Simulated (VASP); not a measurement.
Runs of VASP 6.6.1 on Zn. The structure is that of space group P6_3/mmc (No. 194), or close to it. The cells are those of the table. 

```tsv
task	level	potentials or basis	cell	k mesh	cutoff (eV)	gap on the mesh (eV)	pressure (GPa)
relaxation of cell and atoms	PBEsol	VASP PAW PBE potentials, release 64 (Zn)	relaxed from a = 2.670, b = 2.670, c = 4.966 Å, angles 90.0, 90.0, 120.0°, 2 atoms	14 × 14 × 7	500	none	0.0
relaxation of the atoms	PBEsol	VASP PAW PBE potentials, release 64 (Zn)	atoms relaxed from a = 2.652, b = 2.652, c = 4.933 Å, angles 90.0, 90.0, 120.0°, 2 atoms	14 × 14 × 7	450	none	-4.4
electric field gradients	LDA	VASP PAW LDA potentials, release 64 (Zn)	a = 2.670, b = 2.670, c = 4.966 Å, angles 90.0, 90.0, 120.0°, 2 atoms	14 × 14 × 7	400	none	(a)
single point	PBEsol	VASP PAW PBE potentials, release 64 (Zn)	a = 2.640, b = 2.640, c = 4.648 Å, angles 90.0, 90.0, 120.0°, 2 atoms	14 × 14 × 7	500	none	0.5
electric field gradients	PBEsol	VASP PAW PBE potentials, release 64 (Zn)	a = 2.670, b = 2.670, c = 4.966 Å, angles 90.0, 90.0, 120.0°, 2 atoms	23 × 23 × 11	400	none	-6.1
single point	PBEsol	VASP PAW PBE potentials, release 64 (Zn)	a = 2.688, b = 2.688, c = 4.999 Å, angles 90.0, 90.0, 120.0°, 2 atoms	14 × 14 × 7	500	none	-6.6
electric field gradients	PBEsol	VASP PAW PBE potentials, release 64 (Zn)	a = 2.670, b = 2.670, c = 4.966 Å, angles 90.0, 90.0, 120.0°, 2 atoms	14 × 14 × 7	400	none	-6.1
```

Alike in all rows: no spin polarisation; smearing fermi-dirac 0.05 eV.

**Question.** Fill in the values left out.

**Answer.** (a) -9.3.

Caveats: the PAW data sets were made with another functional, which shifts forces and pressure a little (at least some runs); the cell stands under tension (at least some runs).

A gap of «none» marks levels without a gap at the run's occupations.

Timing: 7 timed runs behind this (inputs of 2 atoms) took 23 s to 3.7 min of wall time each (median 46 s), on one MPI rank of various AMD EPYC and Intel Xeon processors. Of these: PBEsol single point (2 runs), 30 to 56 s each; PBEsol relaxation, 46 s; PBEsol cell relaxation, 3 min. Launch command: `mpirun -np 1 vasp_std > vasp.out`. Each time covers all that its run computed. The hosts were shared, so the times are rough.
